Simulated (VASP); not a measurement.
Write the native input for VASP 6.6.1 that does the following.

| Item | Value |
| --- | --- |
| Task | single point |
| Functional | PBE |
| Potentials or basis | VASP PAW PBE potentials, release 64 (K_sv, Ni, Hg, F) |
| Cutoff | 600 eV |
| k mesh | 4 × 4 × 4 |
| Occupations | gaussian, width 0.1 eV |
| Spin | collinear spin, ferromagnetic start |
| Starting moments | [0.0, 0.0, 2.0, 0.0, 0.0, 0.0, 0.0, 0.0, 0.0, 0.0] μB |
| Dipole correction | no |
| Further INCAR settings | ALGO = Normal; EDIFF = 1e-06; NBANDS = 56 |

The structure of K2NiHgF6 lies in POSCAR:

```
K2NiHgF6
1.0
    0.0000000000      4.3251953010      4.3251953010
    4.3251953010      0.0000000000      4.3251953010
    4.3251953010      4.3251953010      0.0000000000
K Ni Hg F
2 1 1 6
Direct
    0.2500000000      0.2500000000      0.2500000000
    0.7500000000      0.7500000000      0.7500000000
    0.0000000000      0.0000000000      0.0000000000
    0.5000000000      0.5000000000      0.5000000000
    0.2328230000      0.2328230000      0.7671770000
    0.2328230000      0.7671770000      0.7671770000
    0.7671770000      0.7671770000      0.2328230000
    0.2328230000      0.7671770000      0.2328230000
    0.7671770000      0.2328230000      0.7671770000
    0.7671770000      0.2328230000      0.2328230000
```

One way to write it, as run:

INCAR

```
SYSTEM = K2NiHgF6
  PREC = Accurate
  ENCUT = 600
  EDIFF = 1E-6
  ISMEAR = 0
  SIGMA = 0.1
  LREAL = .False.
  LASPH = .True.
  NELM = 200
  ALGO = Normal
  ISIF = 2
  LWAVE = .False.
  LCHARG = .True.
  ISPIN = 2
  MAGMOM = 0 0 2 0 0 0 0 0 0 0
  LORBIT = 11
  LMAXMIX = 4
  GGA = PE
  LELF = .True.
  LVHAR = .True.
  NBANDS = 56
  GGA_COMPAT = .False.
```

KPOINTS

```
Automatic mesh
0
Gamma
  4 4 4
  0 0 0
```

Potentials or basis: VASP PAW PBE potentials, release 64 (K_sv, Ni, Hg, F).

Command:

```console
$ cat potpaw_PBE.64/K_sv/POTCAR potpaw_PBE.64/Ni/POTCAR potpaw_PBE.64/Hg/POTCAR potpaw_PBE.64/F/POTCAR > POTCAR
$ mpirun -np 1 vasp_std > vasp.out
```

It gave:

- Pressure: -0.1 GPa
- Largest force: 0.013 eV/Å
- Band gap on the k mesh: 0.74 eV
- Net moment: 2.00 μB per cell
- Site moments: K +0.00; Ni +1.64; Hg +0.07; F +0.04 μB
- Valence electrons inside the program's atomic spheres: K 7.54; Ni 8.80; Hg 10.24; F 6.06

Caveat: spin-orbit coupling is left out, which moves the levels of the heavy elements; a cell with one magnetic atom can't hold antiferromagnetic order, which such compounds often take.

Run time: 14 min on 1 thread of Intel Xeon 8259CL, on a shared host, peak memory 0.53 GiB.
